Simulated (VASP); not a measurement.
# Ge (Fd-3m) in VASP: settings compared, part 3 of 3

VASP 6.6.1. Earlier steps stand in the parts before.

**4. Single point, r2SCAN**

Contents of POSCAR:

```
Ge
1.0
    0.0000000000      2.8360149687      2.8360149687
    2.8360149687      0.0000000000      2.8360149687
    2.8360149687      2.8360149687      0.0000000000
Ge
2
Direct
    0.5000000000      0.5000000000      0.5000000000
    0.7500000000      0.7500000000      0.7500000000
```

Contents of INCAR.step1:

```
  PREC = Accurate
  ENCUT = 550
  ISMEAR = 0
  SIGMA = 0.1
  LREAL = F
  LASPH = T
  NELM = 120
  NBANDS = 21
  GGA = PE
  ALGO = Normal
  EDIFF = 1E-5
  LWAVE = T
  LCHARG = F
  GGA_COMPAT = F
```

Contents of INCAR.step2:

```
  PREC = Accurate
  ENCUT = 550
  EDIFF = 1E-6
  ISMEAR = 0
  SIGMA = 0.1
  LREAL = F
  LASPH = T
  NELM = 120
  ALGO = Normal
  ISIF = 2
  LWAVE = F
  LCHARG = F
  METAGGA = R2SCAN
  LMIXTAU = T
  NBANDS = 21
  ISTART = 1
  GGA_COMPAT = F
```

Contents of KPOINTS:

```
Automatic mesh
0
Gamma
  10 10 10
```

Potentials or basis: VASP PAW PBE potentials, release 64 (Ge_d).

Started as:

```bash
cat potpaw_PBE.64/Ge_d/POTCAR > POTCAR
cp INCAR.step1 INCAR
mpirun -np 1 vasp_std > vasp.out
cp INCAR.step2 INCAR
mpirun -np 1 vasp_std > vasp.out
```

OUTCAR:

```text
PREC = Accurate
   ENCUT = 550
   EDIFF = 1E-6
   ISMEAR = 0
   LREAL = F
   LASPH = T
   NELM = 120
   ISIF = 2
   METAGGA = R2SCAN
   ISTART = 1

 ion  position               nearest neighbor table
   1  0.500  0.500  0.500-   2 2.46   2 2.46   2 2.46   2 2.46
   2  0.750  0.750  0.750-   1 2.46   1 2.46   1 2.46   1 2.46

  LATTYP: Found a face centered cubic cell.
 ALAT       =     5.6720299374

  Lattice vectors:

 A1 = (   0.0000000000,   2.8360149687,   2.8360149687)
 A2 = (   2.8360149687,   0.0000000000,   2.8360149687)
 A3 = (   2.8360149687,   2.8360149687,   0.0000000000)

Analysis of symmetry for initial positions (statically):
=====================================================================
 Subroutine PRICEL returns:
 Original cell was already a primitive cell.

 Routine SETGRP: Setting up the symmetry group for a
 face centered cubic supercell.

 Subroutine GETGRP returns: Found 48 space group operations
 (whereof 24 operations were pure point group operations)
 out of a pool of 48 trial point group operations.

The static configuration has the point symmetry T_d .
 The point group associated with its full space group is O_h .

Analysis of symmetry for dynamics (positions and initial velocities):
=====================================================================
 Subroutine PRICEL returns:
 Original cell was already a primitive cell.

 Routine SETGRP: Setting up the symmetry group for a
 face centered cubic supercell.

 Subroutine GETGRP returns: Found 48 space group operations
 (whereof 24 operations were pure point group operations)
 out of a pool of 48 trial point group operations.

The dynamic configuration has the point symmetry T_d .
 The point group associated with its full space group is O_h .

 Subroutine INISYM returns: Found 48 space group operations
[... 110 lines left out ...]
   EMIN   =  10.00;   EMAX   =-10.00  energy-range for DOS
   EFERMI =   0.00;   METHOD = LEGACY
   ISMEAR =     0;   SIGMA  =   0.10  broadening in eV -4-tet -1-fermi 0-gaus
   EFERMI_NEDOS =   21; number of points for ismear=-14 and -15
   IALGO  =     38    algorithm
   IMIX   =      4    mixing-type and parameters
     AMIX     =   0.40;   BMIX     =  1.00
     AMIX_MAG =   1.60;   BMIX_MAG =  1.00
  volume/ion in A,a.u.               =      22.81       153.93
  Fermi-wavevector in a.u.,A,eV,Ry     =   1.391262  2.629104 26.335580  1.935611
  Thomas-Fermi vector in A             =   2.515118
   LORBIT       =      0    0 simple, 1 ext, 2 COOP (PROOUT), +10 PAW based schemes
   METAGGA = R2SCAN    functional components
   LHFCALC =     F    Hartree Fock is set to
   AEXX    =    0.0000 exact exchange contribution
   IVDW    =     0    specifies the selected vdW correction
   LEPSILON=     F    determine dielectric tensor
   LRPA    =     F    only Hartree local field effects (RPA)
 non-spin polarized calculation
 Gauss-broadening in eV      SIGMA  =   0.10
  energy-cutoff  :      550.00
  volume of cell :       45.62
 maximum number of plane-waves:      1363
   NGX = 15   NGY = 15   NGZ = 15

 number of electron      28.0000019 magnetization

 Free energy of the ion-electron system (eV)
  ---------------------------------------------------
  ext. energy  EPLUGINS =         0.00000000
  ---------------------------------------------------
  free energy    TOTEN  =       -27.74316690 eV

  energy without entropy =      -27.74315381  energy(sigma->0) =      -27.74316036

 E-fermi :   4.9064     XC(G=0): -10.7800

 val. band max:        4.7272522559   @ k =   0.0000   0.0000   0.0000
 cond. band min:       5.0589398096   @ k =   0.0000   0.0000   0.0000
 fundamental gap:      0.3316875537
 Fermi energy:         4.9064022761

 k-point     1 :       0.0000    0.0000    0.0000
  band No.  band energies     occupation
      1     -20.7559      2.00000
      2     -20.7559      2.00000
      3     -20.7559      2.00000
      4     -20.7170      2.00000
      5     -20.7170      2.00000
      6     -20.5037      2.00000
[... 565 lines left out ...]
     20      17.0321      0.00000
     21      17.0470      0.00000

 [... further k-points ...]

------------------------ aborting loop because EDIFF is reached ----------------------------------------

  FORCE on cell =-STRESS in cart. coord.  units (eV):
  Direction    XX          YY          ZZ          XY          YZ          ZX
  --------------------------------------------------------------------------------------
  -------------------------------------------------------------------------------------
  Total        0.0641241      0.0641241      0.0641241     -0.0000000      0.0000000     -0.0000000
  in kB        2.2520401      2.2520401      2.2520401     -0.0000000      0.0000000     -0.0000000
  external PRESSURE =       2.2520401 kB  Pullay stress =       0.0000000 kB

 VOLUME and BASIS-vectors are now :
 -----------------------------------------------------------------------------
  energy-cutoff  :      550.00
  volume of cell :       45.62
      direct lattice vectors                 reciprocal lattice vectors
     0.000000000  2.836014969  2.836014969    -0.176303724  0.176303724  0.176303724
     2.836014969  0.000000000  2.836014969     0.176303724 -0.176303724  0.176303724
     2.836014969  2.836014969  0.000000000     0.176303724  0.176303724 -0.176303724

 POSITION                                       TOTAL-FORCE (eV/Angst)
 -----------------------------------------------------------------------------------
      2.83601      2.83601      2.83601         0.000000      0.000000      0.000000
      4.25402      4.25402      4.25402        -0.000000     -0.000000     -0.000000
 -----------------------------------------------------------------------------------
    total drift:                               -0.000000     -0.000000      0.000000

  FREE ENERGIE OF THE ION-ELECTRON SYSTEM (eV)
  ---------------------------------------------------
  free  energy   TOTEN  =       -27.7431668989 eV

  energy  without entropy=      -27.7431538125  energy(sigma->0) =      -27.74316036
```

OUTCAR.step1:

```text
PREC = Accurate
   ENCUT = 550
   ISMEAR = 0
   LREAL = F
   LASPH = T
[... 798 lines left out ...]
 -----------------------------------------------------------------------------------
      2.83601      2.83601      2.83601         0.000000      0.000000      0.000000
      4.25402      4.25402      4.25402        -0.000000     -0.000000     -0.000000
 -----------------------------------------------------------------------------------
    total drift:                               -0.000000     -0.000000      0.000000

  FREE ENERGIE OF THE ION-ELECTRON SYSTEM (eV)
  ---------------------------------------------------
  free  energy   TOTEN  =        -9.0139998456 eV

  energy  without entropy=       -9.0137624569  energy(sigma->0) =       -9.01388115
```

Run time: 58 s. Hardware: 1 thread of Intel Xeon 8481C, shared host; peak memory 0.2 GiB.

What came out:

```
Free energy            : -27.7432 eV
Pressure               : 0.2 GPa
Band gap on the k mesh : 0.33 eV
```

Levels at points of the mesh, in eV from the valence-band top:
```
           k point  band 10  band 11  band 12  band 13  band 14  band 15  band 16  band 17  band 18  band 19
(0.00, 0.00, 0.00)   -25.21   -13.24     0.00     0.00     0.00     0.33     2.71     2.71     2.71     7.04
(0.50, 0.00, 0.00)   -25.19   -11.07    -7.83    -1.47    -1.47     0.42     3.99     3.99     7.65    11.16
(0.50, 0.50, 0.00)   -25.17    -9.19    -9.19    -3.20    -3.20     0.98     0.98    10.04    10.04    12.27
```

Caveat: the PAW data sets were made with another functional, which shifts forces and pressure a little.

**5. Single point, r2SCAN**

POSCAR is that of step 4.

Contents of INCAR.step1:

```
SYSTEM = Ge
  PREC = Accurate
  ENCUT = 550
  ISMEAR = 0
  SIGMA = 0.01
  LREAL = .FALSE.
  LASPH = .TRUE.
  NELM = 120
  NBANDS = 21
  GGA = PE
  ALGO = Normal
  EDIFF = 1E-5
  LWAVE = .TRUE.
  LCHARG = .FALSE.
  GGA_COMPAT = .FALSE.
```

Contents of INCAR.step2:

```
SYSTEM = Ge
  PREC = Accurate
  ENCUT = 550
  EDIFF = 1E-6
  ISMEAR = 0
  SIGMA = 0.01
  LREAL = .FALSE.
  LASPH = .TRUE.
  NELM = 120
  ALGO = Normal
  ISIF = 2
  LWAVE = .FALSE.
  LCHARG = .FALSE.
  METAGGA = R2SCAN
  LMIXTAU = .TRUE.
  NBANDS = 21
  ISTART = 1
  GGA_COMPAT = .FALSE.
```

Contents of KPOINTS:

```
regular mesh
0
G
  10 10 10
  0 0 0
```

Started as:

```bash
cat potpaw_PBE.64/Ge_d/POTCAR > POTCAR
cp INCAR.step1 INCAR
mpirun -np 1 vasp_std > vasp.out
cp INCAR.step2 INCAR
mpirun -np 1 vasp_std > vasp.out
```

It took 95 s on 1 thread of Intel Xeon 8481C, shared host; peak memory 0.2 GiB.

The run converged. Its results:

| Item | Value |
| --- | --- |
| Free energy | -27.7432 eV |
| Pressure | 0.2 GPa |
| Band gap on the k mesh | 0.33 eV |

Levels at points of the mesh, in eV from the valence-band top:
```tsv
k point	band 12	band 13	band 14	band 15	band 16	band 17
(0.00, 0.00, 0.00)	0.00	0.00	0.00	0.33	2.71	2.71
(0.50, 0.00, 0.00)	-7.83	-1.47	-1.47	0.42	3.99	3.99
(0.50, 0.50, 0.00)	-9.19	-3.20	-3.20	0.98	0.98	10.04
```

Caveat: the PAW data sets were made with another functional, which shifts forces and pressure a little.

**6. Overview**

| level | k mesh | cutoff (eV) | smearing | grid for exact exchange (PRECFOCK) | share of exact exchange | gap on the mesh (eV) | pressure (GPa) |
| --- | --- | --- | --- | --- | --- | --- | --- |
| r2SCAN0 | 5 × 5 × 5 | 520 | fermi-dirac 0.1 eV | Normal | 0.25 | 1.63 | -1.5 |
| r2SCAN | 10 × 10 × 10 | 550 | gaussian 0.6 eV | - | - | 0.33 | 0.4 |
| r2SCAN | 10 × 10 × 10 | 550 | gaussian 0.1 eV | - | - | 0.33 | 0.2 |
| r2SCAN | 10 × 10 × 10 | 550 | gaussian 0.01 eV | - | - | 0.33 | 0.2 |

Alike in all rows: task single point; potentials or basis VASP PAW PBE potentials, release 64 (Ge_d); no spin polarisation; cell as given.

On the cell as given the gap runs from 0.33 eV (r2SCAN) to 1.63 eV (r2SCAN0); the meshes differ, which moves gaps too. The pressure there spans -1.5 GPa (r2SCAN0) to 0.4 GPa (r2SCAN); a positive pressure means that this level wants a larger cell, a negative one a smaller.

Caveats: the PAW data sets were made with another functional, which shifts forces and pressure a little; an odd mesh through Γ misses points on the zone boundary, where band edges can lie (at least some runs); so wide a smearing shifts energies and pressures (at least some runs).

Absolute energies hang on the potentials; compare differences alone.
